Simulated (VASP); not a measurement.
Wanted: the native input for a VASP 6.6.1 run.

```yaml
Task: single point
Functional: PBE
Potentials_or_basis: VASP PAW PBE potentials, release 64 (W_sv, Cl)
Cutoff: 500 eV
k_mesh: 6 × 6 × 6
Occupations: gaussian, width 0.1 eV
Spin: collinear spin, zero start
Starting_moments: "[0.0, 0.0, 0.0] μB"
Dipole_correction: no
Further_INCAR_settings: ALGO = Normal; EDIFF = 1e-06; NBANDS = 28
```

The structure of W2Cl lies in POSCAR:

```
W2Cl
1.0
    0.0000000000      2.9493789200      2.9493789200
    2.9493789200      0.0000000000      2.9493789200
    2.9493789200      2.9493789200      0.0000000000
W Cl
2 1
Direct
    0.2500000000      0.2500000000      0.2500000000
    0.7500000000      0.7500000000      0.7500000000
    0.0000000000      0.0000000000      0.0000000000
```

The cell was generated, and may not be a known phase.

The input as run:

INCAR

```
SYSTEM = W2Cl
PREC = Accurate
ENCUT = 500
EDIFF = 1E-6
ISMEAR = 0
SIGMA = 0.1
LREAL = .False.
LASPH = .True.
NELM = 200
ALGO = Normal
ISIF = 2
LWAVE = .False.
LCHARG = .False.
ISPIN = 2
MAGMOM = 0 0 0
LORBIT = 11
LMAXMIX = 4
GGA = PE
NBANDS = 28
GGA_COMPAT = .False.
```

KPOINTS

```
Automatic mesh
0
Gamma
  6 6 6
  0 0 0
```

Potentials or basis: VASP PAW PBE potentials, release 64 (W_sv, Cl).

The run is started by

```sh
$ cat potpaw_PBE.64/W_sv/POTCAR potpaw_PBE.64/Cl/POTCAR > POTCAR
$ mpirun -np 1 vasp_std > vasp.out
```

It gave:

```yaml
Pressure: -6.8 GPa
Net_moment: 0.00 μB per cell
Valence_electrons_inside_the_program's_atomic_spheres: W 11.94; Cl 4.92
```

Caveat: the cell stands under tension; no moment was typed at the start, so none could form.

Wall time 38 s on 1 thread of Intel Xeon 8481C (shared host), peak memory 0.2 GiB.
